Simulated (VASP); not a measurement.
A run of VASP 6.6.1 is set up as follows.

INCAR

```
SYSTEM = MnO2
PREC     = Accurate       ! precision mode
ENCUT    = 700            ! plane-wave cutoff, eV
EDIFF    = 1E-6           ! SCF threshold, eV
ISMEAR   = -1             ! smearing method
SIGMA    = 0.03           ! smearing width, eV
LREAL    = .False.        ! projectors in reciprocal space
LASPH    = .True.         ! aspherical terms in the spheres
NELM     = 120            ! most SCF steps
ALGO     = Normal         ! electronic algorithm
ISIF     = 2              ! what is computed and relaxed
LWAVE    = .False.        ! write WAVECAR
LCHARG   = .True.         ! write CHGCAR
LELF     = .True.         ! ELF
LVHAR    = .True.       
NBANDS   = 20             ! bands
GGA_COMPAT= .False.
```

The input KPOINTS:

```
regular mesh
0
Gamma
  11 11 6
  0 0 0
```

The input POSCAR:

```
MnO2
1.0
    2.6068576215      0.0000000000      0.0000000000
   -1.3034288108      2.2576049243      0.0000000000
    0.0000000000      0.0000000000      4.1991243640
Mn O
1 2
Direct
    0.0000000000      0.0000000000      0.5000000000
    0.6666666667      0.3333333333      0.2937074300
    0.3333333333      0.6666666667      0.7062925700
```

Potentials or basis: VASP PAW LDA potentials, release 64 (Mn_sv, O).

Run with:

```console
$ cat potpaw_LDA.64/Mn_sv/POTCAR potpaw_LDA.64/O/POTCAR > POTCAR
$ mpirun -np 1 vasp_std > vasp.out
```

Question: What does it give for the band gap on the k mesh?

Answer: Zero (an odd number of electrons rules out a gap without spin polarisation).

Question: What does it give for the largest force?

Answer: 4.853 eV/Å.

Question: What does it give for the pressure?

Answer: 71.5 GPa.

Forces in eV/Å, atoms in the order of the input:
```
Mn   0.000  0.000  0.000
O    0.000  0.000 -4.853
O    0.000  0.000  4.853
```

Caveat: the stress differs along the axes, from 55 to 80 GPa; an odd number of electrons without spin polarisation forces a metal; a magnetic or distorted state may lie lower; the run has no spin polarisation; semilocal functionals often make such compounds metallic where correlation or magnetic order opens a gap, which also shifts bond lengths. Spin polarisation is off, so any magnetic state and its effect on volume and gap are missing.

Time and hardware: the LDA single point behind this (3 atoms in its input) took 24 s (wall time) on one MPI rank of Intel Xeon 6975P-C (Granite Rapids). The host was shared with other jobs.
